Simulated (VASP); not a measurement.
BaZrO3:

```xyz
5
Lattice="4.2000 0.0000 0.0000 0.0000 4.2000 0.0000 0.0000 0.0000 4.2000" Properties=species:S:1:pos:R:3 pbc="T T T"
Ba    0.0000    0.0000    0.0000
Zr    2.1000    2.1000    2.1000
O     2.1000    2.1000    0.0000
O     0.0000    2.1000    2.1000
O     2.1000    0.0000    2.1000
```

- Program: VASP 6.6.1
- Task: relaxation of cell and atoms
- Functional: PBE
- Potentials or basis: VASP PAW PBE potentials, release 64 (Ba_sv, Zr_sv, O)
- Cutoff: 600 eV
- k mesh: 6 × 6 × 6
- Occupations: gaussian, width 0.02 eV
- Spin: no spin polarisation

At the start: pressure 3.9 GPa; volume 14.82 Å³/atom.

Problem. Where does the relaxation end?

Solution. Over 3 steps the energy falls by 4.4 meV/atom and the volume is 15.19 Å³/atom (+2.5 %); space group Pm-3m (No. 221, to 0.1 Å) before and after.

Step by step:
| step | energy change (eV) | largest force (eV/Å) | pressure (GPa) | volume (Å³) |
| --- | --- | --- | --- | --- |
| 1 | 0.0000 | 0.0000 | 3.90 | 74.09 |
| 2 | 0.0031 | 0.0000 | -3.79 | 78.02 |
| 3 | -0.0220 | 0.0000 | -0.01 | 75.95 |

Final structure:
```
Ba Zr O
1.0
     4.23491    0.00000    0.00000
     0.00000    4.23491    0.00000
     0.00000    0.00000    4.23491
Ba Zr O
1 1 3
Direct
  0.00000 0.00000 0.00000
  0.50000 0.50000 0.50000
  0.50000 0.50000 0.00000
  0.00000 0.50000 0.50000
  0.50000 0.00000 0.50000
```

Cost: the PBE cell relaxation behind this (5 atoms in its input) took 2.9 min (wall time) on one MPI rank of Intel Xeon 8481C. The command was `mpirun -np 1 vasp_std > vasp.out`. The host was shared, so the time is rough.
